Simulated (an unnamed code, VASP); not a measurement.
One calculation of PtSe2, two programs

Contents of POSCAR:

```
PtSe2
1.0
    3.7027871645      0.0000000000      0.0000000000
   -1.8513935822      3.2067077492      0.0000000000
    0.0000000000      0.0000000000     30.0620632936
Pt Se
1 2
Direct
    0.0000000000      0.0000000000      0.2993806484
    0.3333333333      0.6666666667      0.3432359925
    0.6666666667      0.3333333333      0.2555253042
```

The input INCAR.step1:

```
PREC     = Accurate       # precision mode
ENCUT    = 520            # plane-wave cutoff, eV
EDIFF    = 1E-5           # SCF threshold, eV
ISMEAR   = 0              # smearing method
SIGMA    = 0.01           # smearing width, eV
LREAL    = F              # projectors in reciprocal space
LASPH    = T              # aspherical terms in the spheres
NELM     = 60             # most SCF steps
ALGO     = Normal         # electronic algorithm
ISIF     = 2              # what is computed and relaxed
LWAVE    = T              # write WAVECAR
LCHARG   = F              # write CHGCAR
LDIPOL   = T            
IDIPOL   = 3            
DIPOL    = 0.5 0.5 0.299
GGA      = PE             # functional
NBANDS   = 18             # bands
```

Contents of INCAR.step2:

```
PREC     = Accurate       # precision mode
ENCUT    = 520            # plane-wave cutoff, eV
EDIFF    = 1E-6           # SCF threshold, eV
ISMEAR   = 0              # smearing method
SIGMA    = 0.01           # smearing width, eV
LREAL    = F              # projectors in reciprocal space
LASPH    = T              # aspherical terms in the spheres
NELM     = 60             # most SCF steps
ALGO     = Normal         # electronic algorithm
ISIF     = 2              # what is computed and relaxed
LWAVE    = F              # write WAVECAR
LCHARG   = F              # write CHGCAR
LDIPOL   = T            
IDIPOL   = 3            
DIPOL    = 0.5 0.5 0.299
GGA      = PE             # functional
LHFCALC  = T              # exact exchange
HFSCREEN = 0.2079         # screening, 1/A
PRECFOCK = Normal       
ISTART   = 1            
NBANDS   = 18             # bands
```

KPOINTS

```
Automatic mesh
0
Gamma
  6 6 1
```

Input for the unnamed code:

```yaml
crystal:
  lattice:
    - [3.7027871645, 0.0, 0.0]
    - [-1.8513935822, 3.2067077492, 0.0]
    - [0.0, 0.0, 30.0620632936]
  atoms:
    - { symbol: Pt, position: [0.0, 0.0, 0.2993806484] }
    - { symbol: Se, position: [0.3333333333, 0.6666666667, 0.3432359925] }
    - { symbol: Se, position: [0.6666666667, 0.3333333333, 0.2555253042] }
  periodic: [true, true, false]
kpoints:
  mp_grid: { grid: [6, 6, 1] }
  band_path:
    path:
      - [0.0, 0.0, 0.0]
      - [0.5, 0.0, 0.0]
      - [0.3333333333, 0.3333333333, 0.0]
      - [0.2, 0.0, 0.0]
      - [-0.083333, 0.041667, 0.0]
      - [0.0, 0.229167, 0.0]
    npoints: 1
hamiltonian:
  xc: hse06
scf:
  occupations: { method: fixed }
  n_extra_bands: 4
output:
  forces: true
  stress: true
  eigenvalues: true
```

Alike in both runs: task single point; functional HSE06; k mesh 6 × 6 × 1; no spin polarisation.

|  | VASP | unnamed code |
| --- | --- | --- |
| version | VASP 6.6.1 | unnamed code |
| potentials or method | VASP PAW PBE potentials, release 64 (Pt, Se) | plane waves, PAW |
| plane-wave cutoff (eV) | 520 | 420 |
| occupations | gaussian, width 0.01 eV | fixed |
| valence electrons in the cell | 22 | 50 |

|  | VASP | unnamed code | unnamed code less VASP |
| --- | --- | --- | --- |
| gap on the k mesh at the Fermi level (eV) | 2.20 | 2.21 | +0.015 |
| rms of the force components (eV/Å) | 0.136 | 0.129 | -0.0076 |

Atom by atom the forces differ by 0.008 eV/Å (rms over components). VASP's potentials hold 22 valence electrons a cell and the unnamed code's 50, so a difference there can come from the potentials and not from the codes. The unnamed code's warnings: stress exchange threshold loose, stress scf threshold loose.

Spin-orbit coupling is off throughout.

Cost of the runs:

|  | unnamed code | VASP |
| --- | --- | --- |
| wall time | 99 s | not given |
| run on | 2 threads | 1 core |
| processor | AMD EPYC 7R13 (Zen 3) | AMD EPYC 7R43 (Zen 3) |
| GPUs | 1 NVIDIA H100 GPU | none |
| launch command | not recorded | `mpirun -np 1 vasp_std > vasp.out` |

Each time is that of a single run on a host shared with other jobs, which can slow it. A time includes anything else that the run computed. The unnamed code was a development build. These times show the scale of the cost.
